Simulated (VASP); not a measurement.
# Mg2Sn (Fm-3m) in VASP: a series of runs

Runs on Mg2Sn. Level: r2SCAN. Tasks: single point.

Program: VASP 6.6.1. These are calculated values, not measurements. Logs are shortened: lines on timing, memory, paths and dates and some standing lists are left out, and cuts for length are marked.

**1. The cell of the first run**

The structure is cubic, space group Fm-3m (No. 225). Conventional cell: a = 6.760 Å, b = 6.760 Å, c = 6.760 Å, α = 90.00°, β = 90.00°, γ = 90.00°. Within 3.9 Å of Sn (site symmetry m-3m) lie 8 Mg at 2.93 Å. Within 3.9 Å of Mg (site symmetry -43m) lie 4 Sn at 2.93 Å and 6 Mg at 3.38 Å.

**2. Single point, r2SCAN, non-collinear spin, zero start, spin-orbit coupling**

File POSCAR:

```
Mg2Sn
1.0
    0.0000000000      3.3799352821      3.3799352821
    3.3799352821      0.0000000000      3.3799352821
    3.3799352821      3.3799352821      0.0000000000
Sn Mg
1 2
Direct
    0.0000000000      0.0000000000      0.0000000000
    0.2500000000      0.2500000000      0.2500000000
    0.7500000000      0.7500000000      0.7500000000
```

File INCAR.step1:

```
PREC = Accurate ; ENCUT = 660
ISMEAR = -1 ; SIGMA = 0.02
LREAL = F ; LASPH = T
NELM = 200 ; LNONCOLLINEAR = T
MAGMOM = 0 0 0 0 0 0 0 0 0 ; LSORBIT = T
GGA_COMPAT = F ; NBANDS = 31
GGA = PE ; ALGO = Normal
EDIFF = 1E-5 ; LWAVE = T
LCHARG = F
```

File INCAR.step2:

```
PREC = Accurate ; ENCUT = 660
EDIFF = 1E-6 ; ISMEAR = -1
SIGMA = 0.02 ; LREAL = F
LASPH = T ; NELM = 200
ALGO = Normal ; ISIF = 2
LWAVE = F ; LCHARG = T
LNONCOLLINEAR = T ; MAGMOM = 0 0 0 0 0 0 0 0 0
LORBIT = 11 ; LSORBIT = T
GGA_COMPAT = F ; LORBMOM = T
METAGGA = R2SCAN ; LMIXTAU = T
LVHAR = T ; NBANDS = 31
ISTART = 1
```

File KPOINTS:

```
regular mesh
0
Gamma
  6 6 6
```

Potentials or basis: VASP PAW PBE potentials, release 64 (Sn_d, Mg).

On the command line:

```console
$ cat potpaw_PBE.64/Sn_d/POTCAR potpaw_PBE.64/Mg/POTCAR > POTCAR
$ cp INCAR.step1 INCAR
$ mpirun -np 1 vasp_ncl > vasp.out
$ cp INCAR.step2 INCAR
$ mpirun -np 1 vasp_ncl > vasp.out
```

OUTCAR:

```text
PREC = Accurate
   ENCUT = 660
   EDIFF = 1E-6
   ISMEAR = -1
   LREAL = F
   LASPH = T
   NELM = 200
   ISIF = 2
   LNONCOLLINEAR = T
   LORBIT = 11
   LSORBIT = T
   METAGGA = R2SCAN
   ISTART = 1

 ion  position               nearest neighbor table
   1  0.000  0.000  0.000-   3 2.93   3 2.93   3 2.93   2 2.93   3 2.93   2 2.93   2 2.93   2 2.93

   2  0.250  0.250  0.250-   1 2.93   1 2.93   1 2.93   1 2.93   3 3.38   3 3.38   3 3.38   3 3.38
                             3 3.38   3 3.38
   3  0.750  0.750  0.750-   1 2.93   1 2.93   1 2.93   1 2.93   2 3.38   2 3.38   2 3.38   2 3.38
                             2 3.38   2 3.38

  LATTYP: Found a face centered cubic cell.
 ALAT       =     6.7598705642

  Lattice vectors:

 A1 = (   0.0000000000,   3.3799352821,   3.3799352821)
 A2 = (   3.3799352821,   0.0000000000,   3.3799352821)
 A3 = (   3.3799352821,   3.3799352821,   0.0000000000)

Analysis of symmetry for initial positions (statically):
=====================================================================
 Subroutine PRICEL returns:
 Original cell was already a primitive cell.

 Routine SETGRP: Setting up the symmetry group for a
 face centered cubic supercell.

 Subroutine GETGRP returns: Found 48 space group operations
 (whereof 48 operations were pure point group operations)
 out of a pool of 48 trial point group operations.

The static configuration has the point symmetry O_h .

Analysis of symmetry for dynamics (positions and initial velocities):
=====================================================================
 Subroutine PRICEL returns:
 Original cell was already a primitive cell.

 Routine SETGRP: Setting up the symmetry group for a
 face centered cubic supercell.

 Subroutine GETGRP returns: Found 48 space group operations
 (whereof 48 operations were pure point group operations)
 out of a pool of 48 trial point group operations.

The dynamic configuration has the point symmetry O_h .

Analysis of structural, dynamic, and magnetic symmetry:
=====================================================================
 Subroutine PRICEL returns:
 Original cell was already a primitive cell.

 Routine SETGRP: Setting up the symmetry group for a
 face centered cubic supercell.

 Subroutine GETGRP returns: Found 48 space group operations
 (whereof 48 operations were pure point group operations)
 out of a pool of 48 trial point group operations.

The overall configuration has the point symmetry O_h .

 Subroutine INISYM returns: Found 48 space group operations
[... 697 lines left out ...]
      0.00000      0.00000      0.00000        -0.000000     -0.000000     -0.000000
      1.68997      1.68997      1.68997         0.000000      0.000000     -0.000000
      5.06990      5.06990      5.06990        -0.000000     -0.000000      0.000000
 -----------------------------------------------------------------------------------
    total drift:                               -0.000000     -0.000000     -0.000000

  FREE ENERGIE OF THE ION-ELECTRON SYSTEM (eV)
  ---------------------------------------------------
  free  energy   TOTEN  =       -33.8627031984 eV

  energy  without entropy=      -33.8621053069  energy(sigma->0) =      -33.86240425

 orbital moment (x)

 # of ion     p       d       tot
 ----------------------------------------
  1         0.000   0.000   0.000
  2         0.000   0.000   0.000
  3         0.000   0.000   0.000
 ----------------------------------------
            0.000   0.000   0.000

 orbital moment (y)

 # of ion     p       d       tot
 ----------------------------------------
  1         0.000  -0.000  -0.000
  2        -0.000   0.000  -0.000
  3        -0.000   0.000  -0.000
 ----------------------------------------
           -0.000   0.000  -0.000

 orbital moment (z)

 # of ion     p       d       tot
 ----------------------------------------
  1         0.000   0.000   0.000
  2         0.000   0.000   0.000
  3         0.000   0.000   0.000
 ----------------------------------------
            0.000   0.000   0.000

 Spin-Orbit-Coupling matrix elements

 Ion:    1  E_soc:     -0.1086125
 l=   1
     0.0000000    -0.0118101    -0.0118101
    -0.0118101     0.0000000    -0.0118101
    -0.0118101    -0.0118101     0.0000000
 l=   2
     0.0000000    -0.0012665     0.0000000    -0.0012665    -0.0050255
    -0.0012665     0.0000000    -0.0037692    -0.0012665    -0.0012564
     0.0000000    -0.0037692     0.0000000    -0.0037692     0.0000000
    -0.0012665    -0.0012665    -0.0037692     0.0000000    -0.0012564
    -0.0050255    -0.0012564     0.0000000    -0.0012564     0.0000000
 l=   3
     0.0000000     0.0000000     0.0000000     0.0000000     0.0000000     0.0000000     0.0000000
     0.0000000     0.0000000     0.0000000     0.0000000     0.0000000     0.0000000     0.0000000
     0.0000000     0.0000000     0.0000000     0.0000000     0.0000000     0.0000000     0.0000000
     0.0000000     0.0000000     0.0000000     0.0000000     0.0000000     0.0000000     0.0000000
[... 29 lines left out ...]
 l=   2
     0.0000000    -0.0000000     0.0000000    -0.0000000     0.0000000
    -0.0000000     0.0000000     0.0000000    -0.0000000     0.0000000
     0.0000000     0.0000000     0.0000000     0.0000000     0.0000000
    -0.0000000    -0.0000000     0.0000000     0.0000000     0.0000000
     0.0000000     0.0000000     0.0000000     0.0000000     0.0000000
 l=   3
     0.0000000     0.0000000     0.0000000     0.0000000     0.0000000     0.0000000     0.0000000
     0.0000000     0.0000000     0.0000000     0.0000000     0.0000000     0.0000000     0.0000000
     0.0000000     0.0000000     0.0000000     0.0000000     0.0000000     0.0000000     0.0000000
     0.0000000     0.0000000     0.0000000     0.0000000     0.0000000     0.0000000     0.0000000
     0.0000000     0.0000000     0.0000000     0.0000000     0.0000000     0.0000000     0.0000000
     0.0000000     0.0000000     0.0000000     0.0000000     0.0000000     0.0000000     0.0000000
     0.0000000     0.0000000     0.0000000     0.0000000     0.0000000     0.0000000     0.0000000

 total charge

# of ion       s       p       d       tot
------------------------------------------
    1        1.090   1.542   9.911  12.543
    2        0.165   0.126   0.018   0.310
    3        0.165   0.126   0.018   0.310
--------------------------------------------------
tot          1.421   1.794   9.947  13.163

 magnetization (x)

# of ion       s       p       d       tot
------------------------------------------
    1        0.000  -0.000   0.000  -0.000
    2        0.000   0.000   0.000   0.000
    3       -0.000   0.000   0.000  -0.000
--------------------------------------------------
tot          0.000  -0.000   0.000  -0.000

 magnetization (y)

# of ion       s       p       d       tot
------------------------------------------
    1        0.000   0.000  -0.000   0.000
    2       -0.000   0.000   0.000  -0.000
    3        0.000   0.000   0.000   0.000
--------------------------------------------------
tot         -0.000   0.000  -0.000  -0.000

 magnetization (z)

# of ion       s       p       d       tot
------------------------------------------
    1        0.000   0.000   0.000   0.000
    2        0.000   0.000   0.000   0.000
    3        0.000   0.000   0.000   0.000
--------------------------------------------------
tot          0.000   0.000   0.000   0.000
```

Wall time 14 min (1 thread of Intel Xeon 6975P-C (Granite Rapids), shared host); peak memory 0.61 GiB.

What came out:

- Free energy: -33.8627 eV
- Pressure: -0.2 GPa
- Net moment: 0.00 μB per cell
- Valence electrons inside the program's atomic spheres: Sn 12.54; Mg 0.31

Moments on the atoms (μB; x, y, z):
```
Sn  0.00 0.00 0.00
Mg  0.00 0.00 0.00
Mg  0.00 0.00 0.00
```

Caveat: the structure was generated, so it needn't be the stable form of Mg2Sn; the PAW data sets were made with another functional, which shifts forces and pressure a little.

**3. Single point, r2SCAN, non-collinear spin, zero start, spin-orbit coupling (strain +2.0%)**

File POSCAR:

```
Mg2Sn
1.0
    0.0000000000      3.4475339877      3.4475339877
    3.4475339877      0.0000000000      3.4475339877
    3.4475339877      3.4475339877      0.0000000000
Sn Mg
1 2
Direct
    0.0000000000      0.0000000000      0.0000000000
    0.2500000000      0.2500000000      0.2500000000
    0.7500000000      0.7500000000      0.7500000000
```

File INCAR.step1:

```
PREC = Accurate
ENCUT = 660
ISMEAR = -1
SIGMA = 0.02
LREAL = False
LASPH = True
NELM = 200
MAGMOM = 0 0 0 0 0 0 0 0 0
LSORBIT = True
GGA_COMPAT = False
NBANDS = 31
GGA = PE
ALGO = Normal
EDIFF = 1E-5
LWAVE = True
LCHARG = False
```

File INCAR.step2:

```
PREC = Accurate
ENCUT = 660
EDIFF = 1E-6
ISMEAR = -1
SIGMA = 0.02
LREAL = False
LASPH = True
NELM = 200
ALGO = Normal
ISIF = 2
LWAVE = False
LCHARG = False
MAGMOM = 0 0 0 0 0 0 0 0 0
LORBIT = 11
LSORBIT = True
GGA_COMPAT = False
LORBMOM = True
METAGGA = R2SCAN
LMIXTAU = True
NBANDS = 31
ISTART = 1
```

KPOINTS is that of step 2.

Potentials or basis: VASP PAW PBE potentials, release 64 (Sn_d, Mg).

On the command line:

```console
$ cat potpaw_PBE.64/Sn_d/POTCAR potpaw_PBE.64/Mg/POTCAR > POTCAR
$ cp INCAR.step1 INCAR
$ mpirun -np 1 vasp_ncl > vasp.out
$ cp INCAR.step2 INCAR
$ mpirun -np 1 vasp_ncl > vasp.out
```

OUTCAR:

```text
PREC = Accurate
   ENCUT = 660
   EDIFF = 1E-6
   ISMEAR = -1
   LREAL = False
   LASPH = True
   NELM = 200
   ISIF = 2
   LORBIT = 11
   LSORBIT = True
   METAGGA = R2SCAN
   ISTART = 1

 ion  position               nearest neighbor table
   1  0.000  0.000  0.000-   3 2.99   3 2.99   3 2.99   2 2.99   3 2.99   2 2.99   2 2.99   2 2.99

   2  0.250  0.250  0.250-   1 2.99   1 2.99   1 2.99   1 2.99   3 3.45   3 3.45   3 3.45   3 3.45
                             3 3.45   3 3.45
   3  0.750  0.750  0.750-   1 2.99   1 2.99   1 2.99   1 2.99   2 3.45   2 3.45   2 3.45   2 3.45
                             2 3.45   2 3.45

  LATTYP: Found a face centered cubic cell.
 ALAT       =     6.8950679754

  Lattice vectors:

 A1 = (   0.0000000000,   3.4475339877,   3.4475339877)
 A2 = (   3.4475339877,   0.0000000000,   3.4475339877)
 A3 = (   3.4475339877,   3.4475339877,   0.0000000000)

Analysis of symmetry for initial positions (statically):
=====================================================================
 Subroutine PRICEL returns:
 Original cell was already a primitive cell.

 Routine SETGRP: Setting up the symmetry group for a
[... 786 lines left out ...]
    -0.0012584    -0.0012584    -0.0037478     0.0000000    -0.0012493
    -0.0049971    -0.0012493     0.0000000    -0.0012493     0.0000000
 l=   3
     0.0000000     0.0000000     0.0000000     0.0000000     0.0000000     0.0000000     0.0000000
     0.0000000     0.0000000     0.0000000     0.0000000     0.0000000     0.0000000     0.0000000
     0.0000000     0.0000000     0.0000000     0.0000000     0.0000000     0.0000000     0.0000000
     0.0000000     0.0000000     0.0000000     0.0000000     0.0000000     0.0000000     0.0000000
[... 29 lines left out ...]
 l=   2
     0.0000000     0.0000000     0.0000000     0.0000000     0.0000000
     0.0000000     0.0000000     0.0000000     0.0000000     0.0000000
     0.0000000     0.0000000     0.0000000     0.0000000     0.0000000
     0.0000000     0.0000000     0.0000000     0.0000000     0.0000000
     0.0000000     0.0000000     0.0000000     0.0000000     0.0000000
 l=   3
     0.0000000     0.0000000     0.0000000     0.0000000     0.0000000     0.0000000     0.0000000
     0.0000000     0.0000000     0.0000000     0.0000000     0.0000000     0.0000000     0.0000000
     0.0000000     0.0000000     0.0000000     0.0000000     0.0000000     0.0000000     0.0000000
     0.0000000     0.0000000     0.0000000     0.0000000     0.0000000     0.0000000     0.0000000
     0.0000000     0.0000000     0.0000000     0.0000000     0.0000000     0.0000000     0.0000000
     0.0000000     0.0000000     0.0000000     0.0000000     0.0000000     0.0000000     0.0000000
     0.0000000     0.0000000     0.0000000     0.0000000     0.0000000     0.0000000     0.0000000

 total charge

# of ion       s       p       d       tot
------------------------------------------
    1        1.090   1.477   9.911  12.478
    2        0.163   0.116   0.016   0.295
    3        0.163   0.116   0.016   0.295
--------------------------------------------------
tot          1.417   1.709   9.942  13.068

 magnetization (x)

# of ion       s       p       d       tot
------------------------------------------
    1       -0.000  -0.000   0.000  -0.000
    2        0.000   0.000   0.000   0.000
    3        0.000   0.000   0.000   0.000
--------------------------------------------------
tot         -0.000  -0.000   0.000  -0.000

 magnetization (y)

# of ion       s       p       d       tot
------------------------------------------
    1       -0.000  -0.000   0.000  -0.000
    2        0.000   0.000   0.000   0.000
    3        0.000   0.000   0.000   0.000
--------------------------------------------------
tot         -0.000  -0.000   0.000  -0.000

 magnetization (z)

# of ion       s       p       d       tot
------------------------------------------
    1       -0.000  -0.000   0.000  -0.000
    2        0.000   0.000   0.000   0.000
    3        0.000   0.000   0.000   0.000
--------------------------------------------------
tot         -0.000  -0.000   0.000  -0.000
```

OSZICAR.step1:

```text
N       E                     dE             d eps       ncg     rms          rms(c)
DAV:   1     0.138730458003E+03    0.13873E+03   -0.89125E+03  1013   0.141E+03
DAV:   2     0.926121468414E+01   -0.12947E+03   -0.12442E+03  1006   0.379E+02
DAV:   3    -0.705572841553E+01   -0.16317E+02   -0.16032E+02  1155   0.120E+02
DAV:   4    -0.773514621874E+01   -0.67942E+00   -0.67817E+00  1223   0.258E+01
DAV:   5    -0.776039634390E+01   -0.25250E-01   -0.25249E-01  1384   0.471E+00    0.329E+00
DAV:   6    -0.750914440338E+01    0.25125E+00   -0.20617E-01  1247   0.203E+00    0.179E+00
DAV:   7    -0.744792053202E+01    0.61224E-01   -0.16048E-01  1205   0.247E+00    0.101E+00
DAV:   8    -0.744904631061E+01   -0.11258E-02   -0.11688E-02  1164   0.920E-01    0.449E-01
DAV:   9    -0.745007082338E+01   -0.10245E-02   -0.42154E-03  1255   0.863E-01    0.976E-02
DAV:  10    -0.745005712483E+01    0.13699E-04   -0.47003E-04  1308   0.330E-01    0.451E-02
DAV:  11    -0.745012470032E+01   -0.67575E-04   -0.57620E-05  1103   0.642E-02    0.171E-02
DAV:  12    -0.745013303034E+01   -0.83300E-05   -0.44050E-06   975   0.156E-02
   1 F= -.74501330E+01 E0= -.74498518E+01  d E =-.562453E-03  mag=    -0.0000     0.0000     0.0000
```

Run time: 18 min. Hardware: 1 thread of Intel Xeon 6975P-C (Granite Rapids), shared host; peak memory 0.7 GiB.

Results:

```yaml
Free_energy: -33.8199 eV
Pressure: -2.6 GPa
Net_moment: 0.00 μB per cell
Valence_electrons_inside_the_program's_atomic_spheres: Sn 12.48; Mg 0.29
```

Moments on the atoms (μB; x, y, z):
```
Sn  0.00 0.00 0.00
Mg  0.00 0.00 0.00
Mg  0.00 0.00 0.00
```

Caveat: the cell differs from its parent crystal (strain +2.0%); the structure was generated, so it needn't be the stable form of Mg2Sn; the PAW data sets were made with another functional, which shifts forces and pressure a little.

**4. Single point, r2SCAN, non-collinear spin, zero start, spin-orbit coupling (strain +3.0%)**

File POSCAR:

```
Mg2Sn
1.0
    0.0000000000      3.4813333405      3.4813333405
    3.4813333405      0.0000000000      3.4813333405
    3.4813333405      3.4813333405      0.0000000000
Sn Mg
1 2
Direct
    0.0000000000      0.0000000000      0.0000000000
    0.2500000000      0.2500000000      0.2500000000
    0.7500000000      0.7500000000      0.7500000000
```

File INCAR.step1:

```
PREC     = Accurate       # precision mode
ENCUT    = 660            # plane-wave cutoff, eV
ISMEAR   = -1             # smearing method
SIGMA    = 0.02           # smearing width, eV
LREAL    = F              # projectors in reciprocal space
LASPH    = T              # aspherical terms in the spheres
NELM     = 200            # most SCF steps
LNONCOLLINEAR= T              # non-collinear magnetism
MAGMOM   = 0 0 0 0 0 0 0 0 0 # initial moments
LSORBIT  = T              # spin-orbit coupling
GGA_COMPAT= F            
NBANDS   = 31             # bands
GGA      = PE             # functional
ALGO     = Normal         # electronic algorithm
EDIFF    = 1E-5           # SCF threshold, eV
LWAVE    = T              # write WAVECAR
LCHARG   = F              # write CHGCAR
```

File INCAR.step2:

```
PREC     = Accurate       # precision mode
ENCUT    = 660            # plane-wave cutoff, eV
EDIFF    = 1E-6           # SCF threshold, eV
ISMEAR   = -1             # smearing method
SIGMA    = 0.02           # smearing width, eV
LREAL    = F              # projectors in reciprocal space
LASPH    = T              # aspherical terms in the spheres
NELM     = 200            # most SCF steps
ALGO     = Normal         # electronic algorithm
ISIF     = 2              # what is computed and relaxed
LWAVE    = F              # write WAVECAR
LCHARG   = F              # write CHGCAR
LNONCOLLINEAR= T              # non-collinear magnetism
MAGMOM   = 0 0 0 0 0 0 0 0 0 # initial moments
LORBIT   = 11             # projections on sites
LSORBIT  = T              # spin-orbit coupling
GGA_COMPAT= F            
LORBMOM  = T            
METAGGA  = R2SCAN         # meta-GGA
LMIXTAU  = T            
NBANDS   = 31             # bands
ISTART   = 1
```

File KPOINTS:

```
Automatic mesh
0
Gamma
  6 6 6
```

On the command line:

```console
$ cat potpaw_PBE.64/Sn_d/POTCAR potpaw_PBE.64/Mg/POTCAR > POTCAR
$ cp INCAR.step1 INCAR
$ mpirun -np 1 vasp_ncl > vasp.out
$ cp INCAR.step2 INCAR
$ mpirun -np 1 vasp_ncl > vasp.out
```

Wall time 17 min (1 thread of Intel Xeon 6975P-C (Granite Rapids), shared host); peak memory 0.7 GiB.

Results (log left out):

```yaml
Free_energy: -33.7731 eV
Pressure: -3.6 GPa
Net_moment: 0.00 μB per cell
Valence_electrons_inside_the_program's_atomic_spheres: Sn 12.45; Mg 0.29
```

Moments on the atoms (μB; x, y, z):
```
Sn  0.00 0.00 0.00
Mg  0.00 0.00 0.00
Mg  0.00 0.00 0.00
```

Caveat: the cell differs from its parent crystal (strain +3.0%); the cell stands under tension; the structure was generated, so it needn't be the stable form of Mg2Sn; the PAW data sets were made with another functional, which shifts forces and pressure a little.

**5. Summary**

| cell | pressure (GPa) | moment (μB) |
| --- | --- | --- |
| a = 4.780 Å, angles 60.0°, 3 atoms | -0.2 | 0.00 |
| a = 4.876 Å, angles 60.0°, 3 atoms | -2.6 | 0.00 |
| a = 4.923 Å, angles 60.0°, 3 atoms | -3.6 | 0.00 |

Alike in all rows: task single point; level r2SCAN; potentials or basis VASP PAW PBE potentials, release 64 (Sn_d, Mg); spin non-collinear, zero start, SOC; k mesh 6 × 6 × 6; cutoff (eV) 660; smearing fermi-dirac 0.02 eV.

Caveats: the structure was generated, so it needn't be the stable form of Mg2Sn; the PAW data sets were made with another functional, which shifts forces and pressure a little; the cell stands under tension (at least some runs).

Absolute energies hang on the potentials; compare differences alone.
